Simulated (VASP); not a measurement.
A run of VASP 6.6.1 is set up as follows.

INCAR

```
PREC     = Accurate       # precision mode
ENCUT    = 520            # plane-wave cutoff, eV
EDIFF    = 1E-6           # SCF threshold, eV
ISMEAR   = 0              # smearing method
SIGMA    = 0.05           # smearing width, eV
LREAL    = False          # projectors in reciprocal space
LASPH    = True           # aspherical terms in the spheres
NELM     = 150            # most SCF steps
ALGO     = Normal         # electronic algorithm
ISIF     = 2              # what is computed and relaxed
LWAVE    = False          # write WAVECAR
LCHARG   = False          # write CHGCAR
ISPIN    = 2              # spin polarisation
MAGMOM   = 0 0 0 0 0 0 2  # initial moments
LORBIT   = 11             # projections on sites
LDIPOL   = True         
IDIPOL   = 3            
DIPOL    = 0.5 0.5 0.365
GGA      = PE             # functional
IBRION   = 2              # ionic algorithm
NSW      = 36             # ionic steps
EDIFFG   = -0.025         # ionic threshold
KPAR     = 4
```

The input KPOINTS:

```
Automatic mesh
0
Gamma
  9 9 1
```

Contents of POSCAR:

```
Si6C
1.0
    3.8510822306      0.0000000000      0.0000000000
   -1.9255411153      3.3351350437      0.0000000000
    0.0000000000      0.0000000000     22.5320434164
Si C
6 1
Selective dynamics
Direct
    0.6666666667      0.3333333333      0.1775249553  F F F
    0.3333333333      0.6666666667      0.2130781056  F F F
    0.3333333333      0.6666666667      0.3187611699  F F F
    0.6666666667      0.3333333333      0.3526876073  F F F
    0.6666666667      0.3333333333      0.4598253220  F F F
    0.3333333333      0.6666666667      0.4896157536  F F F
    0.6666666667      0.8333333333      0.5465501281  F F T
```

Potentials or basis: VASP PAW PBE potentials, release 64 (Si, C).

The run is started by

```bash
$ cat potpaw_PBE.64/Si/POTCAR potpaw_PBE.64/C/POTCAR > POTCAR
$ mpirun -np 4 vasp_std > vasp.out
```

Problem. What does it give for the net moment?

Solution. 0.13 μB per cell.

Problem. Estimate the energy gained by relaxing.

Solution. 11.7 meV/atom.

Problem. Predict the site moments.

Solution. Si -0.19, -0.02, -0.04, +0.00, +0.02, -0.00; C +0.36 μB.

Final structure:
```
Si C
1.0
     3.85108    0.00000    0.00000
    -1.92554    3.33514    0.00000
     0.00000    0.00000   22.53204
Si C
6 1
Direct
  0.66667 0.33333 0.17752
  0.33333 0.66667 0.21308
  0.33333 0.66667 0.31876
  0.66667 0.33333 0.35269
  0.66667 0.33333 0.45983
  0.33333 0.66667 0.48962
  0.66667 0.83333 0.55225
```

Timing: the PBE relaxation behind this (7 atoms in its input) took 12 min of wall time on 4 MPI ranks of Intel Xeon Platinum 8488C (Sapphire Rapids). The host was shared, so the time is rough.
